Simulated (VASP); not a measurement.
Input of a VASP 6.6.1 run:

Contents of POSCAR:

```
As
1.0
    6.1603529746      0.0000000000      0.0000000000
   -3.0801764873      5.3350221723      0.0000000000
    0.0000000000      0.0000000000     19.6000000000
As
6
Direct
    0.5000000000      0.3333330000      0.5583006928
    0.1652746054      0.6662082624      0.5582895046
    0.8324822165      0.9985724297      0.5582917888
    0.1664593912     -0.0001355592      0.6284025922
    0.8325715549      0.3321731218      0.6283813942
    0.4987590547      0.6660989345      0.6283890087
```

INCAR.step1

```
SYSTEM = As
PREC = Accurate ; ENCUT = 440
ISMEAR = 0 ; SIGMA = 0.04
LREAL = .False. ; LASPH = .True.
NELM = 120 ; LDIPOL = .True.
IDIPOL = 3 ; DIPOL = 0.5 0.5 0.593
NBANDS = 24 ; GGA = PE
ALGO = Normal ; EDIFF = 1E-5
LWAVE = .True. ; LCHARG = .False.
GGA_COMPAT = .False. ; NELMDL = -8
```

File INCAR.step2:

```
SYSTEM = As
PREC = Accurate ; ENCUT = 440
EDIFF = 1E-6 ; ISMEAR = 0
SIGMA = 0.04 ; LREAL = .False.
LASPH = .True. ; NELM = 120
ALGO = Normal ; ISIF = 2
LWAVE = .False. ; LCHARG = .False.
LDIPOL = .True. ; IDIPOL = 3
DIPOL = 0.5 0.5 0.593 ; METAGGA = R2SCAN
LMIXTAU = .True. ; LUSE_VDW = .True.
IVDW_NL = 2 ; BPARAM = 11.95
CPARAM = 0.0093 ; NBANDS = 24
ISTART = 1 ; GGA_COMPAT = .False.
```

Contents of KPOINTS:

```
regular mesh
0
Gamma
  6 6 1
  0 0 0
```

Potentials or basis: VASP PAW PBE potentials, release 64 (As).

The run is started by

```console
$ cat potpaw_PBE.64/As/POTCAR > POTCAR
$ cp INCAR.step1 INCAR
$ mpirun -np 1 vasp_std > vasp.out
$ cp INCAR.step2 INCAR
$ mpirun -np 1 vasp_std > vasp.out
```

(1) Estimate the largest force.

(2) Predict the band gap on the k mesh.

## Answers

(1) 0.085 eV/Å.

(2) 1.92 eV.

Caveat: the PAW data sets were made with another functional, which shifts forces and pressure a little.

Run time: the VASP run behind this (6 atoms in its input) needed 20 min of wall time on one MPI rank of virtual AMD Turin. The host was shared with other jobs.
